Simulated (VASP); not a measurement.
**MgO: single point with r2SCAN**

The system is MgO.

```
CELL_PARAMETERS angstrom
0.00000 2.10850 2.10850
2.10850 0.00000 2.10850
2.10850 2.10850 0.00000
ATOMIC_POSITIONS crystal
Mg 0.00000 0.00000 0.00000
O 0.50000 0.50000 0.50000
```

- Program: VASP 6.6.1
- Task: single point
- Functional: r2SCAN
- Potentials or basis: VASP PAW PBE potentials, release 64 (Mg, O)
- Cutoff: 660 eV
- k mesh: 9 × 9 × 9
- Occupations: gaussian, width 0.01 eV
- Spin: no spin polarisation

```
Pressure               : -2.9 GPa
Band gap on the k mesh : 5.57 eV
```

Levels at points of the mesh, in eV from the valence-band top:
```csv
k point,band 1,band 2,band 3,band 4,band 5,band 6,band 7,band 8,band 9
"(0.00, 0.00, 0.00)",-18.18,0.00,0.00,0.00,5.57,16.82,16.82,16.82,20.96
```

It took 34 s on 1 thread of Intel Xeon 8481C, on a shared host, peak memory 0.17 GiB.

Caveat: the PAW data sets were made with another functional, which shifts forces and pressure a little. r2SCAN opens gaps a little over a GGA but as a rule still falls short of measured ones.
